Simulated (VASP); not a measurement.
A run of VASP 6.6.1 is set up as follows.

INCAR

```
ALGO     = Normal         # electronic algorithm
EDIFF    = 1E-7           # SCF threshold, eV
ENCUT    = 520            # plane-wave cutoff, eV
GGA      = PE             # functional
ISIF     = 2              # what is computed and relaxed
ISMEAR   = -1             # smearing method
LASPH    = True           # aspherical terms in the spheres
LCHARG   = False          # write CHGCAR
LREAL    = False          # projectors in reciprocal space
LWAVE    = False          # write WAVECAR
NBANDS   = 84             # bands
NELM     = 100            # most SCF steps
PREC     = Accurate       # precision mode
SIGMA    = 0.05           # smearing width, eV
```

The input KPOINTS:

```
k-points
0
Gamma
  3 2 3
```

The input POSCAR:

```
Zn12H
1.0
    5.3200000000      0.0000000000      0.0000000000
   -3.9900000000      6.9108830000      0.0000000000
    0.0000000000      0.0000000000      4.9369600000
Zn H
12 1
Direct
   -0.0621240031     -0.0715538087      0.0649184924
    0.1166811792      0.2168029758      0.5920850078
    0.0256588291      0.3300012459      0.0712381709
    0.1953913545      0.5476145378      0.4243299520
   -0.0806543022      0.5719095519     -0.1672081605
    0.1651870164      0.9102744179      0.6009366088
    0.4858173788     -0.0291858508     -0.0354671701
    0.6629898695      0.2769689488      0.5752122764
    0.4239160706      0.2797327056      0.0440757065
    0.7565268197      0.5887525516      0.3082868810
    0.4732837789      0.6111954145     -0.0945521130
    0.6955794420      0.9008979026      0.5484144089
    0.3169933507      0.9122567984      0.2731032862
```

Potentials or basis: VASP PAW PBE potentials, release 64 (Zn, H).

The run is started by

```bash
$ cat potpaw_PBE.64/Zn/POTCAR potpaw_PBE.64/H/POTCAR > POTCAR
$ mpirun -np 1 vasp_std > vasp.out
```

(1) Predict the largest force.

(2) What does it give for the pressure?

## Answers

(1) 2.190 eV/Å.

(2) 8.9 GPa.

Caveat: the k points lie up to 0.45 Å⁻¹ apart.

The PBE single point behind this (13 atoms in its input) took 1.9 min on one MPI rank of Intel Xeon 6975P-C (Granite Rapids). The host was shared with other jobs.
